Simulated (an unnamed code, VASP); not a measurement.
**Two plane-wave programs on Ba**

```xyz
1
Lattice="1.9411 -3.5990 0.0000 1.9411 3.5990 0.0000 0.0000 0.0000 5.5544" Properties=species:S:1:pos:R:3 pbc="T T T"
Ba    0.0000    0.0000    0.0000
```

Alike in both runs: task single point; functional PBEsol; k mesh 12 × 12 × 8; occupations gaussian, width 0.1 eV; no spin polarisation.

|  | VASP | unnamed code |
| --- | --- | --- |
| version | VASP 6.6.1 | unnamed code |
| potentials or method | VASP PAW PBE potentials, release 64 (Ba_sv) | scalar-relativistic, plane waves, PAW |
| plane-wave cutoff (eV) | 520 | 600 |
| valence electrons in the cell | 10 | 10 |

The unnamed code gave:

```
gap on the k mesh at the Fermi level (eV)                     : none
pressure (GPa)                                                : 0.1
traceless stress, the component that is largest in VASP (GPa) : -2.71
```

Question: What did VASP give for the same quantities?

Answer: gap on the k mesh at the Fermi level (eV): none; pressure (GPa): 0.2; traceless stress, the component that is largest in VASP (GPa): -2.78.

VASP's potentials were made for PBE, not for PBEsol. A gap of «none» marks a metal or a gap that the smearing closes.

Neither program's run includes spin-orbit coupling.

Time and hardware:

|  | VASP | unnamed code |
| --- | --- | --- |
| wall time | not given | 10 s |
| run on | 1 core | 1 thread |
| processor | Intel Xeon 6975P-C (Granite Rapids) | not recorded |
| launch command | `mpirun -np 1 vasp_std > vasp.out` | `dft run input.yaml --threads 1 --pin off --max-ram 1331MiB --backend cpu --events-out ev --progress --plain --runs-dir out` |

Each run was timed once on a host shared with other jobs, which can slow it. A time includes anything else that the run computed. The unnamed code was a development build.
